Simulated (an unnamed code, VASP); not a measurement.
# Two plane-wave programs on B5W

INCAR

```
SYSTEM = B5W
  ALGO = Normal
  EDIFF = 1E-7
  EDIFFG = -0.04
  ENCUT = 600
  GGA = PE
  IBRION = 2
  ISIF = 3
  ISMEAR = 0
  LASPH = .TRUE.
  LCHARG = .FALSE.
  LREAL = .FALSE.
  LWAVE = .FALSE.
  NELM = 100
  NSW = 90
  PREC = Accurate
  SIGMA = 0.1
```

File KPOINTS:

```
k-points
0
G
  6 6 4
  0 0 0
```

Contents of POSCAR:

```
B5W
1.0
    3.0464868100      0.0000000000      0.0000000000
   -1.5232434000      2.6383349700      0.0000000000
    0.0000000000      0.0000000000      6.7392922400
B W
5 1
Direct
    0.3333333300      0.6666666700      0.3499370600
    0.6666666700      0.3333333300      0.3499370600
    0.6666666700      0.3333333300      0.6500629400
    0.3333333300      0.6666666700      0.6500629400
    0.0000000000      0.0000000000      0.5000000000
    0.0000000000      0.0000000000      0.0000000000
```

Input for the unnamed code:

```yaml
crystal:
  lattice:
    - [3.04648681, 0.0, 0.0]
    - [-1.5232434, 2.63833497, 0.0]
    - [0.0, 0.0, 6.73929224]
  atoms:
    - { symbol: B, position: [0.33333333, 0.66666667, 0.34993706] }
    - { symbol: B, position: [0.66666667, 0.33333333, 0.34993706] }
    - { symbol: B, position: [0.66666667, 0.33333333, 0.65006294] }
    - { symbol: B, position: [0.33333333, 0.66666667, 0.65006294] }
    - { symbol: B, position: [0.0, 0.0, 0.5] }
    - { symbol: W, position: [0.0, 0.0, 0.0] }
basis:
  ecutwfc: 420
kpoints:
  mp_grid: { grid: [6, 6, 4] }
hamiltonian:
  xc: pbe
scf:
  occupations: { method: gaussian, width: 0.1 }
  lower_state_search: "off"
output:
  forces: true
  stress: true
  eigenvalues: true
relax:
  adjacent_minimum: "off"
  f_tol: 0.04
  max_steps: 70
  cell: { stress_tol: 0.4 }
```

Alike in both runs: task relaxation of cell and atoms; functional PBE; k mesh 6 × 6 × 4; occupations gaussian, width 0.1 eV; no spin polarisation.

```csv
,VASP,unnamed code
version,VASP 6.6.1,unnamed code
potentials or method,"VASP PAW PBE potentials, release 64 (B, W_sv)","scalar-relativistic, plane waves, PAW"
plane-wave cutoff (eV),600,420
valence electrons in the cell,29,29
```

```tsv
	VASP	unnamed code	unnamed code less VASP
gap on the k mesh at the Fermi level, each at its own relaxed structure (eV)	none	none	-
relaxed volume (Å³/atom)	8.07	8.05	-0.012
relaxed length of the cell vector where the two differ most in proportion (Å)	6.509	6.502	-0.0067
```

A gap of «none» marks a metal or a gap that the smearing closes.

The k mesh is coarse, so the values compare programs but aren't converged. Spin-orbit coupling is off throughout.

Cost of the runs:

|  | unnamed code | VASP |
| --- | --- | --- |
| wall time | 15 s | not given |
| run on | 1 thread | 1 core |
| processor | Arm Neoverse V1 | Intel Xeon Platinum 8375C (Ice Lake) |
| launch command | `dft run input.yaml --threads 1 --pin off --max-ram 2560MiB --backend cpu --events-out ev --progress --plain --runs-dir out` | `mpirun -np 1 vasp_std > vasp.out` |

Each run was timed once on a shared host, so it is rough. The unnamed code's time covers its whole relaxation, of 8 steps. The unnamed code was a development build. These times show the scale of the cost.
